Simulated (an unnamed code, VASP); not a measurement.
# NiMoIrPdW: VASP beside the unnamed code

The input INCAR:

```
SYSTEM = NiMoIrPdW
PREC = Accurate
ENCUT = 520
EDIFF = 1E-7
ISMEAR = -1
SIGMA = 0.05
LREAL = .FALSE.
LASPH = .TRUE.
NELM = 150
ALGO = Normal
ISIF = 2
LWAVE = .FALSE.
LCHARG = .FALSE.
ISPIN = 2
MAGMOM = 1 1 0 0.6 0
LORBIT = 11
LMAXMIX = 4
GGA = PE
NBANDS = 40
```

The input KPOINTS:

```
Automatic mesh
0
G
  8 8 8
  0 0 0
```

Contents of POSCAR:

```
NiMoIrPdW
1.0
   -1.3700400000      1.3700400000      9.7164700000
    1.3700400000     -1.3700400000      9.7164700000
    1.3700400000      1.3700400000     -9.7164700000
Ni Mo Pd Ir W
1 1 1 1 1
Direct
    0.1986200000      0.1986200000      0.0000000000
    0.6092200000      0.6092200000      0.0000000000
    0.7931000000      0.7931000000      0.0000000000
    0.3994400000      0.3994400000      0.0000000000
    0.9956500000      0.9956500000      0.0000000000
```

File input.yaml:

```yaml
crystal:
  lattice:
    - [-1.37004, 1.37004, 9.71647]
    - [1.37004, -1.37004, 9.71647]
    - [1.37004, 1.37004, -9.71647]
  atoms:
    - { symbol: Ni, position: [0.19862, 0.19862, 0.0], spin: 1.0 }
    - { symbol: Mo, position: [0.60922, 0.60922, 0.0], spin: 1.0 }
    - { symbol: Pd, position: [0.7931, 0.7931, 0.0] }
    - { symbol: Ir, position: [0.39944, 0.39944, 0.0], spin: 0.6 }
    - { symbol: W, position: [0.99565, 0.99565, 0.0] }
kpoints:
  mp_grid: { grid: [8, 8, 8] }
  band_path:
    path:
      - [0.0, 0.0, 0.0]
      - [-0.5, 0.5, 0.0]
      - [-0.5, 0.5, -0.0099407573]
      - [-0.2549703786, 0.2549703786, -0.2549703786]
      - [0.0, 0.0, 0.0]
      - [0.5, 0.5, -0.5]
      - [0.2549703786, 0.7450296214, -0.7450296214]
      - [0.0, 0.5, -0.5]
    npoints: 12
scf:
  occupations: { method: fermi_dirac, width: 0.05 }
hamiltonian:
  xc: pbe
  pseudopotentials: { kind: all_electron, lapw: { basis_error: 0.002 } }
magnetization:
  spin_polarized: true
output:
  forces: true
  stress: true
  eigenvalues: true
```

Alike in both runs: functional PBE; k mesh 8 × 8 × 8; occupations fermi-dirac, width 0.05 eV; collinear spin.

|  | VASP | unnamed code |
| --- | --- | --- |
| version | VASP 6.6.1 | unnamed code |
| potentials or method | VASP PAW PBE potentials, release 64 (Ni, Mo_sv, Pd, Ir, W_sv), cutoff 520 eV | all-electron LAPW, scalar-relativistic |
| task | single point | band structure |

```csv
,VASP,unnamed code,unnamed code less VASP
gap on the k mesh at the Fermi level (eV),none,none,-
pressure (GPa),0.4,0.1,-0.34
"traceless stress, the component that is largest in VASP (GPa)",-0.83,-0.79,+0.040
rms of the force components (eV/Å),0.011,0.025,+0.0147
net moment per atom (μB),0.00,0.00,0.000
```

Atom by atom the forces differ by 0.017 eV/Å (rms over components). A gap of «none» marks a metal or a gap that the smearing closes. The unnamed code ran all-electron here, and VASP with PAW potentials.

The k mesh is coarse, so the values compare programs but aren't converged. Spin-orbit coupling is off throughout. Noted on the unnamed code's run: the k mesh is thin for a metal, which can move the energy by tens of meV per atom.

How long it took:

- unnamed code: 140 s of wall time on 8 threads of an Intel Xeon Platinum 8375C (Ice Lake), started by `dft run input.yaml --threads 8 --pin off --max-ram 30720MiB --backend cpu --events-out ev --progress --plain --runs-dir out`.

Each time is that of a single run on a shared host, so it is rough. A time includes anything else that the run computed. The unnamed code was a development build. These times show the scale of the cost.
